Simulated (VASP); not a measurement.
Wanted: the native input for a VASP 6.6.1 run.

- Task: single point
- Functional: PBE
- Potentials or basis: VASP PAW PBE potentials, release 64 (Mn_pv, O)
- Cutoff: 600 eV
- k mesh: 14 × 14 × 14
- Occupations: gaussian, width 0.05 eV
- Spin: no spin polarisation
- Dipole correction: no
- Further INCAR settings: ALGO = Normal; EDIFF = 1e-06; NBANDS = 16

The structure of MnO lies in POSCAR:

```
MnO
1.0
    0.0000000000      2.0646842256      2.0646842256
    2.0646842256      0.0000000000      2.0646842256
    2.0646842256      2.0646842256      0.0000000000
Mn O
1 1
Direct
    0.0000000000      0.0000000000      0.0000000000
    0.5000000000      0.5000000000      0.5000000000
```

The input as run:

INCAR

```
PREC = Accurate
ENCUT = 600
EDIFF = 1E-6
ISMEAR = 0
SIGMA = 0.05
LREAL = False
LASPH = True
NELM = 120
ALGO = Normal
ISIF = 2
LWAVE = False
LCHARG = False
GGA = PE
NBANDS = 16
GGA_COMPAT = False
```

KPOINTS

```
regular mesh
0
Gamma
  14 14 14
```

Potentials or basis: VASP PAW PBE potentials, release 64 (Mn_pv, O).

The run is started by

```sh
$ cat potpaw_PBE.64/Mn_pv/POTCAR potpaw_PBE.64/O/POTCAR > POTCAR
$ mpirun -np 1 vasp_std > vasp.out
```

Results of the run:

- Pressure: -4.0 GPa
- Band gap on the k mesh: zero (an odd number of electrons rules out a gap without spin polarisation)

Caveat: the cell stands under tension; an odd number of electrons without spin polarisation forces a metal; a magnetic or distorted state may lie lower; the run has no spin polarisation; semilocal functionals often make such compounds metallic where correlation or magnetic order opens a gap, which also shifts bond lengths.

It took 10 s on 1 thread of Intel(R) Xeon(R) 6975P-C (Granite Rapids) (shared host), peak memory 0.16 GiB.
